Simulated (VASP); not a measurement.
Set up this calculation in VASP 6.6.1, as the native input.

* Task: single point
* Functional: r2SCAN
* Potentials or basis: VASP PAW PBE potentials, release 64 (In_d, As)
* Cutoff: 520 eV
* k mesh: 2 × 2 × 2
* Occupations: fermi-dirac, width 0.052 eV
* Spin: no spin polarisation
* Dipole correction: no
* Further INCAR settings: LREAL = Auto; ALGO = Normal; EDIFF = 1e-06; NBANDS = 86

Crystal: InAs.

```
In As
1.0
     0.00000    6.10918    6.10918
     6.10918    0.00000    6.10918
     6.10918    6.10918    0.00000
In As
8 8
Direct
  0.99874 0.99646 0.00297
  0.00045 0.00220 0.49829
  0.00248 0.49643 0.00055
  0.99710 0.50339 0.49886
  0.49965 0.99972 0.99943
  0.50092 0.00193 0.49552
  0.49851 0.49933 0.00042
  0.50210 0.49937 0.50151
  0.12498 0.12228 0.12930
  0.12716 0.12688 0.62385
  0.12995 0.62020 0.12690
  0.12430 0.62326 0.62467
  0.62345 0.12656 0.12221
  0.62440 0.12908 0.62457
  0.62097 0.62634 0.12683
  0.62488 0.62719 0.62539
```

One way to write it, as run:

POSCAR

```
InAs
1.0
    0.0000000000      6.1091809311      6.1091809311
    6.1091809311      0.0000000000      6.1091809311
    6.1091809311      6.1091809311      0.0000000000
In As
8 8
Direct
   -0.0012590067     -0.0035426189      0.0029736392
    0.0004511243      0.0022048782      0.4982910204
    0.0024768459      0.4964253857      0.0005515469
   -0.0028992430      0.5033928500      0.4988614733
    0.4996485674     -0.0002842443     -0.0005651330
    0.5009167406      0.0019325013      0.4955227279
    0.4985128177      0.4993348592      0.0004177319
    0.5020970953      0.4993689063      0.5015146931
    0.1249751004      0.1222812859      0.1292987569
    0.1271550162      0.1268757643      0.6238528606
    0.1299548186      0.6201992612      0.1269035094
    0.1242988231      0.6232614557      0.6246739200
    0.6234546894      0.1265604193      0.1222066441
    0.6243952410      0.1290795786      0.6245743158
    0.6209658124      0.6263367452      0.1268295224
    0.6248846683      0.6271947980      0.6253876818
```

INCAR.step1

```
  PREC = Accurate
  ENCUT = 520
  ISMEAR = -1
  SIGMA = 0.052
  LREAL = Auto
  LASPH = T
  NELM = 60
  NBANDS = 86
  GGA = PE
  ALGO = Normal
  EDIFF = 1E-4
  LWAVE = T
  LCHARG = F
```

INCAR.step2

```
  PREC = Accurate
  ENCUT = 520
  EDIFF = 1E-6
  ISMEAR = -1
  SIGMA = 0.052
  LREAL = Auto
  LASPH = T
  NELM = 60
  ALGO = Normal
  ISIF = 2
  LWAVE = F
  LCHARG = F
  METAGGA = R2SCAN
  LMIXTAU = T
  NBANDS = 86
  ISTART = 1
```

KPOINTS

```
Automatic mesh
0
Gamma
  2 2 2
```

Potentials or basis: VASP PAW PBE potentials, release 64 (In_d, As).

Command:

```console
$ cat potpaw_PBE.64/In_d/POTCAR potpaw_PBE.64/As/POTCAR > POTCAR
$ cp INCAR.step1 INCAR
$ mpirun -np 1 vasp_std > vasp.out
$ cp INCAR.step2 INCAR
$ mpirun -np 1 vasp_std > vasp.out
```

It gave:

```yaml
Pressure: 0.4 GPa
Largest_force: 0.434 eV/Å
```

Caveat: the k points lie up to 0.45 Å⁻¹ apart; the PAW data sets were made with another functional, which shifts forces and pressure a little.

Wall time 57 min on 1 thread of Intel(R) Xeon(R) Platinum 8259CL CPU @ 2.50GHz (Skylake/Cascade Lake), on a shared host, peak memory 0.73 GiB.
